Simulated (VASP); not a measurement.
Runs of VASP 6.6.1 on Al. The structure is that of space group Fm-3m (No. 225), or close to it. The cells are those of the table. 

```csv
task,level,cell,cutoff (eV),gap on the mesh (eV),pressure (GPa)
single point,PBE,"a = 2.857 Å, angles 60.0°, 1 atom",520,none,0.0
electric field gradients,PBEsol,"a = 2.857 Å, angles 60.0°, 1 atom",520,none,-1.5
relaxation of cell and atoms,PBE,"relaxed from a = 2.645 Å, angles 60.0°, 1 atom",600,none,0.0
electric field gradients,r2SCAN,"a = 2.857 Å, angles 60.0°, 1 atom",520,none,(a)
```

Alike in all rows: potentials or basis VASP PAW PBE potentials, release 64 (Al); no spin polarisation; k mesh 17 × 17 × 17; smearing fermi-dirac 0.05 eV.

**Question.** Fill in the values left out.

**Answer.** (a) -3.3.

Caveats: the PAW data sets were made with another functional, which shifts forces and pressure a little (some runs).

A gap of «none» marks levels without a gap at the run's occupations.

Time and hardware: 4 timed runs behind this took 6 to 32 s of wall time each, on one MPI rank of Intel Xeon 6975P-C (Granite Rapids). Among them: PBE single point, 6 s; PBE cell relaxation, 9.2 s. Each time covers all that its run computed. The hosts were shared with other jobs, which can slow a run.
